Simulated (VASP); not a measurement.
Ta7Ti:

```
CELL_PARAMETERS angstrom
6.67731 0.00000 0.00000
0.00000 6.67731 0.00000
0.00000 0.00000 3.25854
ATOMIC_POSITIONS crystal
Ti 0.00000 0.00000 0.00000
Ta 0.74898 0.25102 0.50000
Ta 0.50000 0.50000 0.00000
Ta 0.25102 0.25102 0.50000
Ta 0.00000 0.50000 0.00000
Ta 0.50000 0.00000 0.00000
Ta 0.25102 0.74898 0.50000
Ta 0.74898 0.74898 0.50000
```

```yaml
Program: VASP 6.6.1
Task: relaxation of cell and atoms
Functional: PBE
Potentials_or_basis: VASP PAW PBE potentials, release 64 (Ti_sv, Ta_pv)
Cutoff: 600 eV
k_mesh: 6 × 6 × 10
Occupations: gaussian, width 0.1 eV
Spin: no spin polarisation
```

At the start: pressure 0.0 GPa; volume 18.16 Å³/atom.

**Question.** Where does the relaxation end?

**Answer.** Over 7 steps the energy falls by 2.6 meV/atom and the volume is 18.15 Å³/atom (-0.1 %); space group P4/mmm (No. 123, to 0.1 Å) before and after.

Step by step:
| step | energy change (eV) | largest force (eV/Å) | pressure (GPa) | volume (Å³) |
| --- | --- | --- | --- | --- |
| 1 | 0.0000 | 0.0491 | 0.03 | 145.29 |
| 2 | -0.0135 | 0.0235 | -0.14 | 145.34 |
| 3 | -0.0202 | 0.0023 | -0.25 | 145.39 |
| 4 | -0.0207 | 0.0037 | -0.26 | 145.40 |
| 5 | -0.0206 | 0.0021 | -0.26 | 145.40 |
| 6 | -0.0195 | 0.0132 | 0.73 | 144.62 |
| 7 | -0.0208 | 0.0016 | 0.01 | 145.18 |

Final structure:
```
Ti Ta
1.0
     6.61271    0.00000    0.00000
     0.00000    6.61271    0.00000
     0.00000    0.00000    3.32018
Ti Ta
1 7
Direct
  0.00000 0.00000 0.00000
  0.74956 0.25044 0.50000
  0.50000 0.50000 0.00000
  0.25044 0.25044 0.50000
  0.00000 0.50000 0.00000
  0.50000 0.00000 0.00000
  0.25044 0.74956 0.50000
  0.74956 0.74956 0.50000
```

The PBE cell relaxation behind this (8 atoms in its input) took 54 min of wall time on one MPI rank of virtual AMD Turin. The command was `mpirun -np 1 vasp_std > vasp.out`. The host was shared with other jobs.
